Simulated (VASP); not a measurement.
Crystal: Pt.

```
CELL_PARAMETERS angstrom
-1.58549 1.58549 1.58549
1.58549 -1.58549 1.58549
1.58549 1.58549 -1.58549
ATOMIC_POSITIONS crystal
Pt 0.00000 0.00000 0.00000
```

This isn't the form of Pt at room conditions, which is fcc.

Base run:

- Program: VASP 6.6.1
- Functional: r2SCAN
- Potentials or basis: VASP PAW PBE potentials, release 64 (Pt)
- Cutoff: 550 eV
- k mesh: 18 × 18 × 18
- Occupations: gaussian, width 0.05 eV
- Spin: no spin polarisation

Its results: band gap on the k mesh zero (bands 5 and 6 overlap by 2.28 eV); pressure -6.8 GPa.

The run is repeated on the same cell with these changes: functional from r2SCAN to PBE; cutoff from 550 eV to 500 eV; k mesh from 18 × 18 × 18 to 8 × 8 × 8. What comes out?

Band gap on the k mesh zero (bands 5 and 6 overlap by 1.94 eV); pressure -0.6 GPa.

Several settings changed at once.

Caveats: spin-orbit coupling is left out, which moves the levels of the heavy elements; the cell stands under tension (at least some runs); the PAW data sets were made with another functional, which shifts forces and pressure a little (at least some runs).

Wall-clock times: PBE single point, 3.1 s; r2SCAN single point, 79 s. They ran on one MPI rank of Intel Xeon 8481C. Launch command: `mpirun -np 1 vasp_std > vasp.out`. The times give a sense of scale, and aren't a controlled comparison. The hosts were shared with other jobs.
